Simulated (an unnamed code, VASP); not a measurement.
CoO in VASP and in the unnamed code

```
Co O
1.0
     2.85630    0.00000    0.00000
    -1.42815    2.47363    0.00000
     0.00000    0.00000    2.78761
Co O
1 1
Direct
  0.00000 0.00000 0.00000
  0.66667 0.33333 0.50000
```

Alike in both runs: task single point; functional LDA; k mesh 8 × 8 × 7; occupations gaussian, width 0.05 eV; collinear spin; Hubbard terms Co d U = 2.0 eV.

|  | VASP | unnamed code |
| --- | --- | --- |
| version | VASP 6.6.1 | unnamed code |
| potentials or method | VASP PAW LDA potentials, release 64 (Co_sv, O_h) | scalar-relativistic, plane waves, PAW |
| plane-wave cutoff (eV) | 1340 | 420 |
| valence electrons in the cell | 23 | 23 |

|  | VASP | unnamed code | unnamed code less VASP |
| --- | --- | --- | --- |
| gap on the k mesh at the Fermi level (eV) | none | none | - |
| pressure (GPa) | -21.4 | -20.1 | +1.24 |
| traceless stress, the component that is largest in VASP (GPa) | -4.31 | -4.52 | -0.204 |
| net moment per atom (μB) | 1.50 | 1.50 | 0.000 |
| size of the moment on the site where the two differ most (μB) | 0.27 | 0.38 | +0.117 |

LDA's correlation is that of Perdew and Zunger in VASP and of Perdew and Wang (1992) in the unnamed code. Site moments also hang on the region over which each program counts them. The programs project onto different local orbitals, so the same U acts differently, and such runs can settle in different states. A gap of «none» marks a metal or a gap that the smearing closes. The unnamed code's warnings: filled band counts differ across k points.

Run times:

- unnamed code: 5.9 s of wall time on 2 threads of an Arm Neoverse N1, started by `dft run input.yaml --threads 2 --pin off --max-ram 3072MiB --backend cpu --events-out ev --progress --plain --runs-dir out`.

Each run was timed once on a shared host, so it is rough. A run may also have computed things that aren't shown. The unnamed code was a development build. These times show the scale of the cost.
